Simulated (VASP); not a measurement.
Set up this calculation in VASP 6.6.1, as the native input.

- Task: single point
- Functional: PBE
- Potentials or basis: VASP PAW PBE potentials, release 64 (Al, O)
- Cutoff: 520 eV
- k mesh: 3 × 3 × 3
- Occupations: fermi-dirac, width 0.36 eV
- Spin: no spin polarisation
- Dipole correction: no
- Further INCAR settings: LREAL = Auto; ALGO = Normal; EDIFF = 1e-06; NBANDS = 64

The structure of Al2O3 lies in POSCAR:

```
Al2O3
1.0
   -2.4885170000     -1.4367460000      9.0592210000
    2.4885170000     -1.4367460000      9.0592210000
    0.0000000000      2.8734920000      9.0592210000
Al O
8 12
Direct
    0.2062708730      0.4650997257      0.3367293252
    0.3780271352      0.5240176991      0.4477511361
    0.0802529658      0.3354250221      0.0973462555
   -0.0708377938      0.1611075777      0.1188431188
    0.6780108383      0.9867087495      0.8305501490
    0.8518821329      1.0214208581      0.9316401713
    0.5521474714      0.8056719601      0.7120053360
    0.5042470509      0.6849972728      0.5537311484
    0.8699643596      0.7137267289      0.0469678832
    0.4425566407      0.3826012536      0.7361573667
    0.0826162972      1.0877530915      0.4346361631
    0.5768648287      1.0064379439      0.3170372235
    0.8155877447      0.4211761333      0.6273257606
    0.2151375205      0.7558611723      0.8801759281
    0.2321429986      0.1881007035      0.6736693396
   -0.0776807502      0.7810636345      0.4479854287
    0.5617788583      0.4980059365      0.0698597960
    0.0480553778      0.4820889810      0.7951241162
    0.3963397221      0.9098182316      0.0961259733
    0.7518879698      0.2292875616      0.4045948345
```

These files were run (other wordings do the same):

INCAR

```
SYSTEM = Al2O3
ALGO = Normal
EDIFF = 1E-6
ENCUT = 520
GGA = PE
ISIF = 2
ISMEAR = -1
LASPH = .TRUE.
LCHARG = .FALSE.
LREAL = Auto
LWAVE = .FALSE.
NBANDS = 64
NELM = 100
PREC = Accurate
SIGMA = 0.36
```

KPOINTS

```
k-points
0
G
  3 3 3
  0 0 0
```

Potentials or basis: VASP PAW PBE potentials, release 64 (Al, O).

Command:

```console
$ cat potpaw_PBE.64/Al/POTCAR potpaw_PBE.64/O/POTCAR > POTCAR
$ mpirun -np 1 vasp_std > vasp.out
```

It gave:

```
Pressure               : 3.7 GPa
Largest force          : 6.892 eV/Å
Band gap on the k mesh : 2.29 eV (least direct gap 2.32 eV)
```

Caveat: the k points lie up to 0.49 Å⁻¹ apart; an odd mesh through Γ misses points on the zone boundary, where band edges can lie; forces of over 1 eV/Å act on the atoms, so gaps and moduli don't describe the material at rest.

Wall time 11 min on 1 thread of AMD EPYC 9R45 96-Core Processor (Zen 5), with other jobs on the host, peak memory 0.7 GiB.
